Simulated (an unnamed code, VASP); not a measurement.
# Two plane-wave programs on SnO2

```
CELL_PARAMETERS angstrom
3.23794 0.00000 0.00000
-1.61897 2.80414 0.00000
0.00000 0.00000 10.42247
ATOMIC_POSITIONS crystal
Sn 0.87000 0.00000 0.50000
Sn 0.13000 0.00000 0.00000
O 0.53504 0.33333 0.40185
O 0.79830 0.33333 0.09815
O 0.20170 0.66667 0.59815
O 0.46496 0.66667 0.90185
```

Change from the starting cell: mode 1 frozen in at -0.423 Å, equal normal strain along x, y and z +0.0083.

Alike in both runs: task single point; functional PBE; dispersion D3(BJ); k mesh 12 × 12 × 4; occupations gaussian, width 0.05 eV; no spin polarisation.

|  | VASP | unnamed code |
| --- | --- | --- |
| version | VASP 6.6.1 | unnamed code |
| potentials or method | VASP PAW PBE potentials, release 64 (Sn_d, O) | scalar-relativistic, plane waves, PAW |
| plane-wave cutoff (eV) | 520 | 520 |
| valence electrons in the cell | 52 | 52 |

The unnamed code gave:

| Property | Result |
| --- | --- |
| gap on the k mesh at the Fermi level (eV) | 2.00 |
| least direct gap on the mesh (eV) | 2.30 |
| pressure (GPa) | -3.3 |
| traceless stress, the component that is largest in VASP (GPa) | 0.75 |
| rms of the force components (eV/Å) | 0.114 |

What did VASP give for the same quantities?

gap on the k mesh at the Fermi level (eV): 1.98; least direct gap on the mesh (eV): 2.29; pressure (GPa): -2.8; traceless stress, the component that is largest in VASP (GPa): 0.43; rms of the force components (eV/Å): 0.089.

Atom by atom the forces differ by 0.026 eV/Å (rms over components).

Time and hardware:

|  | VASP | unnamed code |
| --- | --- | --- |
| wall time | not given | 43 s |
| run on | 1 core | 2 threads |
| processor | Intel Xeon 6975P-C | Arm Neoverse N1 |
| launch command | `mpirun -np 1 vasp_std > vasp.out` | `dft run input.yaml --threads 2 --pin off --max-ram 4096MiB --backend cpu --events-out ev --progress --plain --runs-dir out` |

Each run was timed once on a host shared with other jobs, which can slow it. A time includes anything else that the run computed. The unnamed code was a development build. These times show the scale of the cost.
